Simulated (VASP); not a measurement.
Here is a VASP 6.6.1 calculation.

File INCAR:

```
SYSTEM = C
ALGO = Fast
EDIFF = 1E-6
ENCUT = 520
GGA = PE
ISIF = 2
ISMEAR = 0
LASPH = .TRUE.
LCHARG = .FALSE.
LREAL = .FALSE.
LWAVE = .FALSE.
NBANDS = 16
NELM = 80
PREC = Accurate
SIGMA = 0.15
```

KPOINTS

```
k-points
0
G
  18 18 6
  0 0 0
```

POSCAR

```
C
1.0
    1.1469476963     -1.9865213371      0.0000000000
    1.1469476963      1.9865213371      0.0000000000
    0.0000000000      0.0000000000      8.7070207245
C
4
Direct
    0.0833329406      0.9166670594      0.7503043452
    0.5833329406      0.4166670594      0.2496956548
    0.9166670594      0.0833329406      0.2496956548
    0.4166670594      0.5833329406      0.7503043452
```

Potentials or basis: VASP PAW PBE potentials, release 64 (C).

Run with:

```console
$ cat potpaw_PBE.64/C/POTCAR > POTCAR
$ mpirun -np 1 vasp_std > vasp.out
```

(1) Predict the pressure.

(2) Predict the band gap on the k mesh.

Answers

(1) 63.3 GPa.

(2) zero (filled and empty bands touch).

Caveat: the cell differs from its parent crystal (normal strain along x -0.0700, normal strain along y -0.0700); the stress differs along the axes, from 0 to 95 GPa; this functional lacks dispersion, which binds layers or chains, so the pressure and a relaxed spacing across them are unreliable.

Timing: the PBE single point behind this (4 atoms in its input) took 3.2 min on one MPI rank of virtual AMD Turin. The host was shared with other jobs.
